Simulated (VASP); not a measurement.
A run of VASP 6.6.1 is set up as follows.

File INCAR:

```
SYSTEM = MnAs
PREC     = Accurate       ! precision mode
ENCUT    = 520            ! plane-wave cutoff, eV
EDIFF    = 1E-6           ! SCF threshold, eV
ISMEAR   = 0              ! smearing method
SIGMA    = 0.1            ! smearing width, eV
LREAL    = .FALSE.        ! projectors in reciprocal space
LASPH    = .TRUE.         ! aspherical terms in the spheres
NELM     = 150            ! most SCF steps
ALGO     = Normal         ! electronic algorithm
ISIF     = 2              ! what is computed and relaxed
LWAVE    = .FALSE.        ! write WAVECAR
LCHARG   = .FALSE.        ! write CHGCAR
ISPIN    = 2              ! spin polarisation
MAGMOM   = 3.14 3.14 -0.12 -0.12 ! initial moments
LORBIT   = 11             ! projections on sites
LMAXMIX  = 4              ! l up to which the mixer works
GGA      = PE             ! functional
NBANDS   = 30             ! bands
```

KPOINTS

```
regular mesh
0
G
  12 12 8
  0 0 0
```

POSCAR

```
MnAs
1.0
    3.5016965535      0.0000000000      0.0000000000
   -1.7508482767      3.0325581717      0.0000000000
    0.0000000000      0.0000000000      5.2784330591
Mn As
2 2
Direct
    0.0000000000      0.0000000000      0.0000000000
    0.0000000000      0.0000000000      0.5000000000
    0.3333333333      0.6666666667      0.2500000000
    0.6666666667      0.3333333333      0.7500000000
```

Potentials or basis: VASP PAW PBE potentials, release 64 (Mn_pv, As).

Launch:

```console
$ cat potpaw_PBE.64/Mn_pv/POTCAR potpaw_PBE.64/As/POTCAR > POTCAR
$ mpirun -np 1 vasp_std > vasp.out
```

(1) What does it give for the net moment?

(2) Predict the site moments.

(3) What does it give for the pressure?

Results:

(1) 4.40 μB per cell.

(2) Mn +2.25; As -0.09 μB.

(3) 13.2 GPa.

Caveat: the cell stands under pressure.

Cost: the PBE single point behind this (4 atoms in its input) took 2.3 min (wall time) on one MPI rank of Intel Xeon 6975P-C (Granite Rapids). The host was shared with other jobs.
